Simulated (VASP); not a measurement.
Here is a VASP 6.6.1 calculation.

INCAR

```
ALGO     = Normal         # electronic algorithm
EDIFF    = 1E-6           # SCF threshold, eV
ENCUT    = 600            # plane-wave cutoff, eV
GGA      = PE             # functional
GGA_COMPAT= False        
ISIF     = 2              # what is computed and relaxed
ISMEAR   = -4             # smearing method
LASPH    = True           # aspherical terms in the spheres
LCHARG   = True           # write CHGCAR
LELF     = True           # ELF
LREAL    = False          # projectors in reciprocal space
LVHAR    = True         
LWAVE    = False          # write WAVECAR
NBANDS   = 13             # bands
NELM     = 120            # most SCF steps
PREC     = Accurate       # precision mode
SIGMA    = 0.1            # smearing width, eV
```

KPOINTS

```
k-points
0
Gamma
  10 10 10
```

Contents of POSCAR:

```
O
1.0
    0.0000000000      2.1444871532      2.1444871532
    2.1444871532      0.0000000000      2.1444871532
    2.1444871532      2.1444871532      0.0000000000
O
2
Direct
    0.2500000000      0.2500000000      0.2500000000
    0.0000000000      0.0000000000      0.0000000000
```

Potentials or basis: VASP PAW PBE potentials, release 64 (O).

Launch:

```bash
$ cat potpaw_PBE.64/O/POTCAR > POTCAR
$ mpirun -np 1 vasp_std > vasp.out
```

**Question.** Predict the pressure.

**Answer.** 11.4 GPa.

**Question.** Predict the band gap on the k mesh.

**Answer.** Zero (bands 6 and 7 overlap by 1.19 eV).

Caveat: the cell stands under pressure; tetrahedron occupations give inexact forces and stress in metals.

Run time: the PBE single point behind this (2 atoms in its input) took 5 s (wall time) on one MPI rank of Intel Xeon Platinum 8488C (Sapphire Rapids). The host was shared, so the time is rough.
